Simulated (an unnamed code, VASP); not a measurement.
**Fe3Ge in VASP and in the unnamed code**

INCAR

```
ALGO = Normal
EDIFF = 1E-6
ENCUT = 520
GGA = PS
ISIF = 2
ISMEAR = 0
ISPIN = 2
LASPH = True
LCHARG = False
LMAXMIX = 4
LORBIT = 11
LREAL = False
LWAVE = False
MAGMOM = 4 4 4 0
NBANDS = 31
NELM = 150
PREC = Accurate
SIGMA = 0.1
```

Contents of KPOINTS:

```
k-points
0
Gamma
  6 6 6
```

The input POSCAR:

```
Fe3Ge
1.0
    0.0000000000      2.7968436767      2.7968436767
    2.7968436767      0.0000000000      2.7968436767
    2.7968436767      2.7968436767      0.0000000000
Fe Ge
3 1
Direct
    0.7500000000      0.7500000000      0.7500000000
    0.2500000000      0.2500000000      0.2500000000
    0.5000000000      0.5000000000      0.5000000000
    0.0000000000      0.0000000000      0.0000000000
```

Input for the unnamed code:

```yaml
crystal:
  lattice:
    - [0.0, 2.7968436767, 2.7968436767]
    - [2.7968436767, 0.0, 2.7968436767]
    - [2.7968436767, 2.7968436767, 0.0]
  atoms:
    - { symbol: Fe, position: [0.75, 0.75, 0.75], spin: 4.0 }
    - { symbol: Fe, position: [0.25, 0.25, 0.25], spin: 4.0 }
    - { symbol: Fe, position: [0.5, 0.5, 0.5], spin: 4.0 }
    - { symbol: Ge, position: [0.0, 0.0, 0.0] }
basis:
  ecutwfc: 420
kpoints:
  mp_grid: { grid: [6, 6, 6] }
hamiltonian:
  xc: pbesol
scf:
  occupations: { method: gaussian, width: 0.1 }
  lower_state_search: "off"
output:
  forces: true
  stress: true
  eigenvalues: true
  populations: true
magnetization:
  spin_polarized: true
```

Alike in both runs: task single point; functional PBEsol; k mesh 6 × 6 × 6; occupations gaussian, width 0.1 eV; collinear spin.

|  | VASP | unnamed code |
| --- | --- | --- |
| version | VASP 6.6.1 | unnamed code |
| potentials or method | VASP PAW PBE potentials, release 64 (Fe, Ge_d), cutoff 520 eV | scalar-relativistic, plane waves, PAW |
| valence electrons in the cell | 38 | 62 |

|  | VASP | unnamed code | unnamed code less VASP |
| --- | --- | --- | --- |
| gap on the k mesh at the Fermi level (eV) | none | none | - |
| pressure (GPa) | 5.4 | 4.9 | -0.50 |
| net moment per atom (μB) | 1.27 | 1.27 | -0.002 |
| size of the moment on the site where the two differ most (μB) | 0.06 | 0.04 | -0.025 |

VASP's potentials were made for PBE, not for PBEsol. Site moments also hang on the region over which each program counts them. A gap of «none» marks a metal or a gap that the smearing closes. The functional is the same, so the differences come from potentials, cutoffs and numerics. VASP's potentials hold 38 valence electrons a cell and the unnamed code's 62, so a difference there can come from the potentials and not from the codes.

How long it took:

- unnamed code: 3 s of wall time on 1 thread of an Intel Xeon 6975P-C (Granite Rapids), started by `dft run input.yaml --threads 1 --pin off --max-ram 2560MiB --backend cpu --events-out ev --progress --plain --runs-dir out`.

Each time is that of a single run on a shared host, so it is rough. A time includes anything else that the run computed. The unnamed code was a development build.
